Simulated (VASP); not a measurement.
# LiNbO3 (R-3) in VASP: single point with r2SCAN

Aim: the single point of LiNbO3 with r2SCAN.

Program: VASP 6.6.1. These are calculated values, not measurements. Logs are shortened: lines on timing, memory, paths and dates and some standing lists are left out, and cuts for length are marked.

## 1. The cell of the first run

It takes space group R-3 (No. 148, trigonal). The conventional cell has a = 5.312 Å, b = 5.312 Å, c = 15.034 Å, α = 90.00°, β = 90.00°, γ = 120.00°. Within 3.0 Å of Li (site symmetry 3) lie 6 O at 2.26 to 2.38 Å. Nb (site symmetry 3) has 6 O at 1.89 to 2.16 Å within 2.5 Å. O (site symmetry 1) has 2 Nb at 1.89 to 2.16 Å and 2 Li at 2.26 to 2.38 Å and 1 O at 2.58 Å within 2.6 Å.

## 2. Single point, r2SCAN (12.25 Å³/atom)

Contents of POSCAR:

```
LiNbO3
1.0
    2.6562411684      1.5335815536      5.0114455106
   -2.6562411684      1.5335815536      5.0114455106
    0.0000000000     -3.0671631073      5.0114455106
Li Nb O
2 2 6
Direct
    0.3570182439      0.3570182439      0.3570182439
    0.6429817561      0.6429817561      0.6429817561
    0.1457745649      0.1457745649      0.1457745649
    0.8542254351      0.8542254351      0.8542254351
    0.5624565905      0.9589068705      0.2017270743
    0.2017270743      0.5624565905      0.9589068705
    0.9589068705      0.2017270743      0.5624565905
    0.4375434095      0.0410931295      0.7982729257
    0.7982729257      0.4375434095      0.0410931295
    0.0410931295      0.7982729257      0.4375434095
```

Contents of INCAR.step1:

```
SYSTEM = LiNbO3
ALGO = Normal
EDIFF = 1E-4
ENCUT = 520
GGA = PE
ISMEAR = 0
LASPH = .True.
LCHARG = .False.
LREAL = .False.
LWAVE = .True.
NBANDS = 45
NELM = 60
PREC = Accurate
SIGMA = 0.02
```

Contents of INCAR.step2:

```
SYSTEM = LiNbO3
ALGO = Normal
EDIFF = 1E-7
ENCUT = 520
ISIF = 2
ISMEAR = 0
ISTART = 1
LASPH = .True.
LCHARG = .True.
LELF = .True.
LMIXTAU = .True.
LREAL = .False.
LVHAR = .True.
LWAVE = .False.
METAGGA = R2SCAN
NBANDS = 45
NELM = 60
PREC = Accurate
SIGMA = 0.02
```

Contents of KPOINTS:

```
k-points
0
Gamma
  6 6 6
  0 0 0
```

Potentials or basis: VASP PAW PBE potentials, release 64 (Li_sv, Nb_sv, O).

The run is started by

```
cat potpaw_PBE.64/Li_sv/POTCAR potpaw_PBE.64/Nb_sv/POTCAR potpaw_PBE.64/O/POTCAR > POTCAR
cp INCAR.step1 INCAR
mpirun -np 1 vasp_std > vasp.out
cp INCAR.step2 INCAR
mpirun -np 1 vasp_std > vasp.out
```

OUTCAR:

```text
SYSTEM = LiNbO3
   EDIFF = 1E-7
   ENCUT = 520
   ISIF = 2
   ISMEAR = 0
   ISTART = 1
   LASPH = .True.
   LREAL = .False.
   METAGGA = R2SCAN
   NELM = 60
   PREC = Accurate

 ion  position               nearest neighbor table
   1  0.357  0.357  0.357-  10 2.26   9 2.26   8 2.26
   2  0.643  0.643  0.643-   7 2.26   6 2.26   5 2.26
   3  0.146  0.146  0.146-   9 1.89  10 1.89   8 1.89   5 2.16   6 2.16   7 2.16
   4  0.854  0.854  0.854-   6 1.89   7 1.89   5 1.89   8 2.16   9 2.16  10 2.16
   5  0.562  0.959  0.202-   4 1.89   3 2.16   2 2.26
   6  0.202  0.562  0.959-   4 1.89   3 2.16   2 2.26
   7  0.959  0.202  0.562-   4 1.89   3 2.16   2 2.26
   8  0.438  0.041  0.798-   3 1.89   4 2.16   1 2.26
   9  0.798  0.438  0.041-   3 1.89   4 2.16   1 2.26
  10  0.041  0.798  0.438-   3 1.89   4 2.16   1 2.26

  LATTYP: Found a trigonal (rhomboedric) cell.
 ALAT       =     5.8755489643
 COS(alpha) =     0.5912402707

  Lattice vectors:

 A1 = (   2.6562411684,   1.5335815536,   5.0114455106)
 A2 = (  -2.6562411684,   1.5335815536,   5.0114455106)
 A3 = (   0.0000000000,  -3.0671631073,   5.0114455106)

Analysis of symmetry for initial positions (statically):
=====================================================================
 Subroutine PRICEL returns:
 Original cell was already a primitive cell.

 Routine SETGRP: Setting up the symmetry group for a
 trigonal (rhombohedral) supercell.

 Subroutine GETGRP returns: Found  6 space group operations
 (whereof  6 operations were pure point group operations)
 out of a pool of 12 trial point group operations.

The static configuration has the point symmetry S_6 .

Analysis of symmetry for dynamics (positions and initial velocities):
=====================================================================
 Subroutine PRICEL returns:
 Original cell was already a primitive cell.

 Routine SETGRP: Setting up the symmetry group for a
 trigonal (rhombohedral) supercell.

 Subroutine GETGRP returns: Found  6 space group operations
 (whereof  6 operations were pure point group operations)
 out of a pool of 12 trial point group operations.

The dynamic configuration has the point symmetry S_6 .

 Subroutine INISYM returns: Found  6 space group operations
 (whereof  6 operations are pure point group operations),
 and found     1 'primitive' translations

----------------------------------------------------------------------------------------

                                     Primitive cell

  volume of cell :     122.4866

  direct lattice vectors                    reciprocal lattice vectors
     2.656241168  1.533581554  5.011445511     0.188235920  0.108678059  0.066514408
    -2.656241168  1.533581554  5.011445511    -0.188235920  0.108678059  0.066514408
     0.000000000 -3.067163107  5.011445511     0.000000000 -0.217356118  0.066514408

  length of vectors
     5.875548964  5.875548964  5.875548964     0.227305628  0.227305628  0.227305628

  position of ions in fractional coordinates (direct lattice)
     0.357018244  0.357018244  0.357018244
     0.642981756  0.642981756  0.642981756
     0.145774565  0.145774565  0.145774565
     0.854225435  0.854225435  0.854225435
     0.562456590  0.958906871  0.201727074
     0.201727074  0.562456590  0.958906871
     0.958906871  0.201727074  0.562456590
     0.437543410  0.041093129  0.798272926
     0.798272926  0.437543410  0.041093129
     0.041093129  0.798272926  0.437543410

  ion indices of the primitive-cell ions
   primitive index   ion index
                 1           1
                 2           2
                 3           3
                 4           4
                 5           5
                 6           6
                 7           7
                 8           8
                 9           9
                10          10

----------------------------------------------------------------------------------------

 KPOINTS: k-points

Automatic generation of k-mesh.
 Grid dimensions read from file:
 generate k-points for:    6    6    6

 Generating k-lattice:

  Cartesian coordinates                     Fractional coordinates (reciprocal lattice)
     0.031372653  0.018113010  0.011085735     0.166666667  0.000000000  0.000000000
    -0.031372653  0.018113010  0.011085735     0.000000000  0.166666667  0.000000000
     0.000000000 -0.036226020  0.011085735     0.000000000  0.000000000  0.166666667

  Length of vectors
     0.037884271  0.037884271  0.037884271

  Shift w.r.t. Gamma in fractional coordinates (k-lattice)
     0.000000000  0.000000000  0.000000000

 Subroutine IBZKPT returns following result:
 ===========================================

 Found     40 irreducible k-points:

 Following reciprocal coordinates:
            Coordinates               Weight
  0.000000  0.000000  0.000000      1.000000
  0.166667  0.000000  0.000000      6.000000
  0.333333 -0.000000  0.000000      6.000000
  0.500000 -0.000000  0.000000      3.000000
  0.166667  0.166667  0.000000      6.000000
  0.333333  0.166667  0.000000      6.000000
[... 16 lines left out ...]
  0.333333  0.333333  0.166667      6.000000
  0.500000  0.333333  0.166667      6.000000
 [... further k-points ...]
   k-points           NKPTS =     40   k-points in BZ     NKDIM =     40   number of bands    NBANDS=     45
   number of dos      NEDOS =    301   number of ions     NIONS =     10
   total plane-waves  NPLWV = 110592
   dimension x,y,z NGX =    48 NGY =   48 NGZ =   48
   dimension x,y,z NGXF=    96 NGYF=   96 NGZF=   96
   ions per type =               2   2   6
   NGX,Y,Z   is equivalent  to a cutoff of  13.58, 13.58, 13.58 a.u.
   NGXF,Y,Z  is equivalent  to a cutoff of  27.16, 27.16, 27.16 a.u.
 SYSTEM =  LiNbO3
   PREC   = accura    normal or accurate (medium, high low for compatibility)
   ISTART =      1    job   : 0-new  1-cont  2-samecut
   ICHARG =      0    charge: 1-file 2-atom 10-const
   ISPIN  =      1    spin polarized calculation?
   LNONCOLLINEAR =      F non collinear calculations
   LSORBIT =      F    spin-orbit coupling
   LASPH  =      T    aspherical Exc in radial PAW
   ENCUT  =  520.0 eV  38.22 Ry    6.18 a.u.  10.92 10.92 10.92*2*pi/ulx,y,z
   NELM   =     60;   NELMIN=  2; NELMDL=  0     # of ELM steps
   EDIFF  = 0.1E-06   stopping-criterion for ELM
   LREAL  =      F    real-space projection
   EDIFFG = 0.1E-05   stopping-criterion for IOM
   NSW    =      0    number of steps for IOM
   IBRION =     -1    ionic relax: 0-MD 1-quasi-New 2-CG
   NFREE  =      0    steps in history (QN), initial steepest desc. (CG)
   ISIF   =      2    stress and relaxation
   ISYM   =      2    0-nonsym 1-usesym 2-fastsym
   POTIM  = 0.5000    time-step for ionic-motion
   TEBEG  =    0.0;   TEEND  =   0.0 temperature during run
   PSTRESS=    0.0 pullay stress
   NELECT =      68.0000    total number of electrons
   NUPDOWN=      -1.0000    fix difference up-down
   EMIN   =  10.00;   EMAX   =-10.00  energy-range for DOS
   EFERMI =   0.00;   METHOD = LEGACY
   ISMEAR =     0;   SIGMA  =   0.02  broadening in eV -4-tet -1-fermi 0-gaus
   EFERMI_NEDOS =   21; number of points for ismear=-14 and -15
   IALGO  =     38    algorithm
   IMIX   =      4    mixing-type and parameters
     AMIX     =   0.40;   BMIX     =  1.00
     AMIX_MAG =   1.60;   BMIX_MAG =  1.00
  volume/ion in A,a.u.               =      12.25        82.66
  Fermi-wavevector in a.u.,A,eV,Ry     =   1.345493  2.542614 24.631343  1.810353
  Thomas-Fermi vector in A             =   2.473402
   LORBIT       =      0    0 simple, 1 ext, 2 COOP (PROOUT), +10 PAW based schemes
   METAGGA = R2SCAN    functional components
   LHFCALC =     F    Hartree Fock is set to
   AEXX    =    0.0000 exact exchange contribution
   IVDW    =     0    specifies the selected vdW correction
   LEPSILON=     F    determine dielectric tensor
   LRPA    =     F    only Hartree local field effects (RPA)
 non-spin polarized calculation
 Gauss-broadening in eV      SIGMA  =   0.02
  energy-cutoff  :      520.00
  volume of cell :      122.49
 maximum number of plane-waves:      3322
 NGX is ok and might be reduce to    48
   NGX = 21   NGY = 21   NGZ = 21

 number of electron      68.0000000 magnetization

 Free energy of the ion-electron system (eV)
  ---------------------------------------------------
  ext. energy  EPLUGINS =         0.00000000
  ---------------------------------------------------
  free energy    TOTEN  =      -118.03386407 eV

  energy without entropy =     -118.03386407  energy(sigma->0) =     -118.03386407

 E-fermi :   1.8447     XC(G=0): -10.5623

 val. band max:        1.7489522209   @ k =  -0.3333  -0.3333   0.1667
 cond. band min:       6.1880157488   @ k =  -0.3333  -0.3333   0.1667
 fundamental gap:      4.4390635279
 Fermi energy:         1.8447266597

 k-point     1 :       0.0000    0.0000    0.0000
  band No.  band energies     occupation
      1     -53.9836      2.00000
      2     -53.9126      2.00000
      3     -42.5667      2.00000
      4     -42.5605      2.00000
      5     -29.6930      2.00000
      6     -29.6930      2.00000
[... 37 lines left out ...]
     44      10.9039      0.00000
     45      10.9039      0.00000

 k-point     2 :       0.1667    0.0000    0.0000
  band No.  band energies     occupation
      1     -53.9794      2.00000
      2     -53.9168      2.00000
      3     -42.5663      2.00000
      4     -42.5609      2.00000
      5     -29.7032      2.00000
      6     -29.6773      2.00000
[... 37 lines left out ...]
     44      10.8497      0.00000
     45      10.9279      0.00000

 k-point     3 :       0.3333   -0.0000    0.0000
  band No.  band energies     occupation
      1     -53.9687      2.00000
      2     -53.9277      2.00000
      3     -42.5654      2.00000
      4     -42.5619      2.00000
      5     -29.7219      2.00000
      6     -29.6382      2.00000
[... 997 lines left out ...]
     44      10.7117      0.00000
     45      10.9422      0.00000

 k-point    24 :       0.5000    0.3333    0.1667
  band No.  band energies     occupation
      1     -53.9717      2.00000
      2     -53.9246      2.00000
      3     -42.5657      2.00000
      4     -42.5616      2.00000
      5     -29.7209      2.00000
      6     -29.6451      2.00000
[... 37 lines left out ...]
     44      10.7667      0.00000
     45      10.8891      0.00000

 [... further k-points ...]
[... 5 lines left out ...]
  --------------------------------------------------------------------------------------
  -------------------------------------------------------------------------------------
  Total       -4.7718425     -4.7718425     -4.8589358      0.0000000      0.0000000     -0.0000000
  in kB      -62.4177395    -62.4177395    -63.5569577      0.0000000      0.0000000     -0.0000000
  external PRESSURE =     -62.7974789 kB  Pullay stress =       0.0000000 kB

 VOLUME and BASIS-vectors are now :
 -----------------------------------------------------------------------------
  energy-cutoff  :      520.00
  volume of cell :      122.49
      direct lattice vectors                 reciprocal lattice vectors
     2.656241168  1.533581554  5.011445511     0.188235920  0.108678059  0.066514408
    -2.656241168  1.533581554  5.011445511    -0.188235920  0.108678059  0.066514408
     0.000000000 -3.067163107  5.011445511     0.000000000 -0.217356118  0.066514408

 POSITION                                       TOTAL-FORCE (eV/Angst)
 -----------------------------------------------------------------------------------
      0.00000     -0.00000      5.36753         0.000000     -0.000000      0.002818
      0.00000     -0.00000      9.66680         0.000000      0.000000     -0.002818
      0.00000     -0.00000      2.19162         0.000000     -0.000000      0.006372
      0.00000     -0.00000     12.84271         0.000000      0.000000     -0.006372
     -1.05307      1.71441      8.63517        -0.002344     -0.031733      0.037285
     -0.95818     -1.76919      8.63517         0.028653      0.013837      0.037285
      2.01125      0.05478      8.63517        -0.026310      0.017896      0.037285
      1.05307     -1.71441      6.39916         0.002344      0.031733     -0.037285
      0.95818      1.76919      6.39916        -0.028653     -0.013837     -0.037285
     -2.01125     -0.05478      6.39916         0.026310     -0.017896     -0.037285
 -----------------------------------------------------------------------------------
    total drift:                                0.000000      0.000000     -0.000000

  FREE ENERGIE OF THE ION-ELECTRON SYSTEM (eV)
  ---------------------------------------------------
  free  energy   TOTEN  =      -118.0338640657 eV

  energy  without entropy=     -118.0338640657  energy(sigma->0) =     -118.03386407
```

Run time: 46 min. Hardware: 1 thread of Intel Xeon Platinum 8259CL at 2.50GHz (Skylake/Cascade Lake), shared host; peak memory 0.47 GiB.

What came out:

| Quantity | Value |
| --- | --- |
| Free energy | -118.0339 eV |
| Largest force | 0.049 eV/Å |
| Band gap on the k mesh | 4.44 eV |

Forces on the atoms (eV/Å):
```
Li   0.000  0.000  0.003
Li   0.000  0.000 -0.003
Nb   0.000  0.000  0.006
Nb   0.000  0.000 -0.006
O   -0.002 -0.032  0.037
O    0.029  0.014  0.037
O   -0.026  0.018  0.037
O    0.002  0.032 -0.037
O   -0.029 -0.014 -0.037
O    0.026 -0.018 -0.037
```

Caveat: the cutoff is under 1.25 times the usual one of these potentials, so pressure, stress and relaxed cells hold a basis-set (Pulay) error; the PAW data sets were made with another functional, which shifts forces and pressure a little. A k mesh can miss the band edges.
